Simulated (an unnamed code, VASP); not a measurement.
**Two plane-wave programs on K**

```
K
1.0
    -5.23600    5.23600  -10.47200
     5.23600   10.47200   -5.23600
     5.23600   -5.23600  -10.47200
K
23
Cartesian
  2.3977 2.3782 -18.1073
  1.3090 -1.3090 -14.3990
  -2.4094 2.4094 -13.2303
  0.0142 5.3717 -15.7059
  2.4202 7.8115 -18.4499
  0.1006 -0.1006 -10.3095
  2.6605 2.8158 -13.2139
  5.4563 5.4758 -15.9267
  2.7682 -2.7682 -7.5060
  4.9962 -0.2203 -10.6907
  8.0938 2.8383 -12.8713
  -2.4823 7.8682 -13.0921
  0.0141 10.5130 -15.7191
  -2.7186 2.7186 -8.0165
  -0.0410 5.2219 -10.4831
  2.6590 7.8681 -13.0789
  -0.2086 0.2086 -5.0957
  2.6039 2.5770 -7.8429
  5.1003 5.2218 -10.4699
  -0.0425 10.2742 -10.3481
  0.1978 5.2785 -5.1121
  2.6038 7.7183 -7.8561
  -0.1502 0.1502 -0.3480
```

Change from the starting cell: atom 2 (K) set half-way to the vacancy, atoms relaxed in the symmetry of that start.

Alike in both runs: functional PBEsol; k mesh 2 × 2 × 2; occupations gaussian, width 0.1 eV; no spin polarisation.

The unnamed code relaxed the structure, and its values are those at the end. VASP's run is a single point on that final structure, the one shown.

```csv
,VASP,unnamed code
version,VASP 6.6.1,unnamed code
potentials or method,"VASP PAW PBE potentials, release 64 (K_sv)","scalar-relativistic, plane waves, PAW"
plane-wave cutoff (eV),400,420
valence electrons in the cell,207,207
```

|  | VASP | unnamed code | unnamed code less VASP |
| --- | --- | --- | --- |
| gap on the k mesh at the Fermi level (eV) | none | none | - |
| pressure (GPa) | -0.1 | -0.1 | +0.01 |

VASP's potentials were made for PBE, not for PBEsol. A gap of «none» marks a metal or a gap that the smearing closes. The functional is the same, so the differences come from potentials, cutoffs and numerics. The unnamed code's warnings: stress scf threshold loose.

How long it took:

- unnamed code: 138 s of wall time on 4 threads of an Arm Neoverse V1, started by `dft run input.yaml --threads 4 --pin off --max-ram 9216MiB --backend cpu --events-out ev --progress --plain --runs-dir out`.

Each run was timed once on a host shared with other jobs, which can slow it. The unnamed code's time covers its whole relaxation, of 5 steps. The unnamed code was a development build. These times show the scale of the cost.
